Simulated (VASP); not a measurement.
Write the native input for VASP 6.6.1 that does the following.

```yaml
Task: single point
Functional: LDA
Potentials_or_basis: VASP PAW LDA potentials, release 64 (Ba_sv, Au)
Cutoff: 500 eV
k_mesh: 12 × 12 × 10
Occupations: gaussian, width 0.1 eV
Spin: no spin polarisation
Dipole_correction: no
Further_INCAR_settings: ALGO = Normal; EDIFF = 1e-06; NBANDS = 23
```

The structure of BaAu2 lies in POSCAR:

```
BaAu2
1.0
    4.7350497935      0.0000000000      0.0000000000
   -2.3675248967      4.1006734093      0.0000000000
    0.0000000000      0.0000000000      4.0327922488
Ba Au
1 2
Direct
    0.0000000000      0.0000000000      0.0000000000
    0.3333333333      0.6666666667      0.5000000000
    0.6666666667      0.3333333333      0.5000000000
```

One way to write it, as run:

INCAR

```
  PREC = Accurate
  ENCUT = 500
  EDIFF = 1E-6
  ISMEAR = 0
  SIGMA = 0.1
  LREAL = False
  LASPH = True
  NELM = 120
  ALGO = Normal
  ISIF = 2
  LWAVE = False
  LCHARG = False
  NBANDS = 23
  GGA_COMPAT = False
```

KPOINTS

```
Automatic mesh
0
Gamma
  12 12 10
```

Potentials or basis: VASP PAW LDA potentials, release 64 (Ba_sv, Au).

Launch:

```bash
$ cat potpaw_LDA.64/Ba_sv/POTCAR potpaw_LDA.64/Au/POTCAR > POTCAR
$ mpirun -np 1 vasp_std > vasp.out
```

Results of the run:

| Property | Result |
| --- | --- |
| Pressure | 0.8 GPa |
| Band gap on the k mesh | zero (bands 16 and 17 overlap by 2.35 eV) |

Caveat: spin-orbit coupling is left out, which moves the levels of the heavy elements.

Run time: 110 s on 1 thread of Intel Xeon 8481C (shared host), peak memory 0.3 GiB.
